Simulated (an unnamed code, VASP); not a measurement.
MgSe in VASP and in the unnamed code

```
CELL_PARAMETERS angstrom
4.19870 0.00000 0.00000
0.00000 5.93786 0.00000
0.00000 0.00000 4.19870
ATOMIC_POSITIONS crystal
Mg 0.00000 0.00000 0.00000
Mg 0.50000 0.50000 0.50000
Se 0.00000 0.25000 0.50000
Se 0.50000 0.75000 0.00000
```

Alike in both runs: task single point; functional PBEsol; k mesh 4 × 4 × 4; occupations gaussian, width 0.1 eV; no spin polarisation.

|  | VASP | unnamed code |
| --- | --- | --- |
| version | VASP 6.6.1 | unnamed code |
| potentials or method | VASP PAW PBE potentials, release 64 (Mg, Se), cutoff 600 eV | scalar-relativistic, plane waves, PAW |
| valence electrons in the cell | 16 | 52 |

|  | VASP | unnamed code | unnamed code less VASP |
| --- | --- | --- | --- |
| gap on the k mesh at the Fermi level (eV) | 2.52 | 2.51 | -0.003 |
| least direct gap on the mesh (eV) | 2.52 | 2.51 | -0.003 |

VASP's potentials were made for PBE, not for PBEsol. VASP's potentials hold 16 valence electrons a cell and the unnamed code's 52, so a difference there can come from the potentials and not from the codes.

Run times:

|  | VASP | unnamed code |
| --- | --- | --- |
| wall time | not given | 0.67 s |
| run on | 1 core | 4 threads |
| processor | Intel Xeon 8259CL | Intel Xeon 6975P-C (Granite Rapids) |
| launch command | `mpirun -np 1 vasp_std > vasp.out` | `dft run input.yaml --threads 4 --pin off --max-ram 10240MiB --backend cpu --events-out ev --progress --plain --runs-dir out` |

Each run was timed once on a host shared with other jobs, which can slow it. A run may also have computed things that aren't shown. The unnamed code was a development build.
